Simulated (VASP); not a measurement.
Si5PdW2: single point with PBE

The system is Si5PdW2.

```
CELL_PARAMETERS angstrom
3.86161 0.00000 0.00000
0.00000 3.86161 0.00000
0.00000 0.00000 7.62472
ATOMIC_POSITIONS crystal
Si 0.00000 0.50000 0.25417
Si 0.50000 0.00000 0.74583
Si 0.50000 0.00000 0.25417
Si 0.00000 0.50000 0.74583
Si 0.50000 0.50000 0.00000
Pd 0.00000 0.00000 0.50000
W 0.00000 0.00000 0.00000
W 0.50000 0.50000 0.50000
```

The cell was generated, and may not be a known phase.

- Program: VASP 6.6.1
- Task: single point
- Functional: PBE
- Potentials or basis: VASP PAW PBE potentials, release 64 (Si, Pd, W_sv)
- Cutoff: 500 eV
- k mesh: 4 × 4 × 2
- Occupations: gaussian, width 0.2 eV
- Spin: no spin polarisation

* Pressure: 0.0 GPa
* Largest force: 0.005 eV/Å
* Band gap on the k mesh: zero (bands 29 and 30 overlap by 0.36 eV)

Forces in eV/Å, atoms in the order of the input:
```
Si   0.000  0.000  0.005
Si   0.000  0.000 -0.005
Si   0.000  0.000  0.005
Si   0.000  0.000 -0.005
Si   0.000  0.000  0.000
Pd   0.000  0.000  0.000
W    0.000  0.000  0.000
W    0.000  0.000  0.000
```

Stress tensor (GPa, compression positive):
```
-0.11  0.00  0.00
 0.00 -0.11  0.00
 0.00  0.00  0.07
```

Levels at points of the mesh, in eV from the Fermi level:
```
           k point  band 27  band 28  band 29  band 30  band 31  band 32
(0.00, 0.00, 0.00)    -1.03    -1.03    -0.45     0.17     0.17     0.87
(0.50, 0.00, 0.00)    -1.25    -1.20    -0.22     0.05     0.40     0.64
(0.50, 0.50, 0.00)    -1.19    -0.08     0.13     0.29     1.37     2.14
(0.00, 0.00, 0.50)    -0.96    -0.73    -0.73     0.31     0.31     0.35
(0.50, 0.00, 0.50)    -1.33    -0.67    -0.61    -0.23    -0.01     0.38
(0.50, 0.50, 0.50)    -0.57    -0.51    -0.27     0.13     0.29     1.44
```

Wall time 56 s on 1 thread of Intel(R) Xeon(R) Processor (Emerald Rapids) (shared host), peak memory 0.21 GiB.

Caveat: the k points lie up to 0.41 Å⁻¹ apart; spin-orbit coupling is left out, which moves the levels of the heavy elements.
